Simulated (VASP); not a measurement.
Here is a VASP 6.6.1 calculation.

File INCAR:

```
ALGO     = Normal         # electronic algorithm
EDIFF    = 1E-6           # SCF threshold, eV
ENCUT    = 500            # plane-wave cutoff, eV
GGA      = CA             # functional
GGA_COMPAT= F            
ISIF     = 2              # what is computed and relaxed
ISMEAR   = -1             # smearing method
LASPH    = T              # aspherical terms in the spheres
LCHARG   = T              # write CHGCAR
LELF     = T              # ELF
LREAL    = F              # projectors in reciprocal space
LVHAR    = T            
LWAVE    = F              # write WAVECAR
NBANDS   = 20             # bands
NELM     = 120            # most SCF steps
PREC     = Accurate       # precision mode
SIGMA    = 0.08           # smearing width, eV
```

The input KPOINTS:

```
k-points
0
Gamma
  15 15 15
```

POSCAR

```
Mn
1.0
    0.0000000000      1.7450000000      1.7450000000
   -1.7450000000      1.7450000000      0.0000000000
   -1.7450000000     -1.7450000000      3.4900000000
Mn
2
Direct
    0.0000000000      0.0000000000      0.0000000000
    0.0000000000      0.5000000000      0.5000000000
```

Potentials or basis: VASP PAW LDA potentials, release 64 (Mn_pv).

Command:

```console
$ cat potpaw_LDA.64/Mn_pv/POTCAR > POTCAR
$ mpirun -np 1 vasp_std > vasp.out
```

Estimate the pressure.

-15.2 GPa.

Predict the band gap on the k mesh.

zero (bands 13 and 14 overlap by 2.60 eV).

Caveat: the cell stands under tension; the run has no spin polarisation. Spin polarisation is off, so any magnetic state and its effect on volume and gap are missing.

The LDA single point behind this (2 atoms in its input) took 2 min (wall time) on one MPI rank of AMD EPYC 9755. The host was shared with other jobs, which can slow a run.
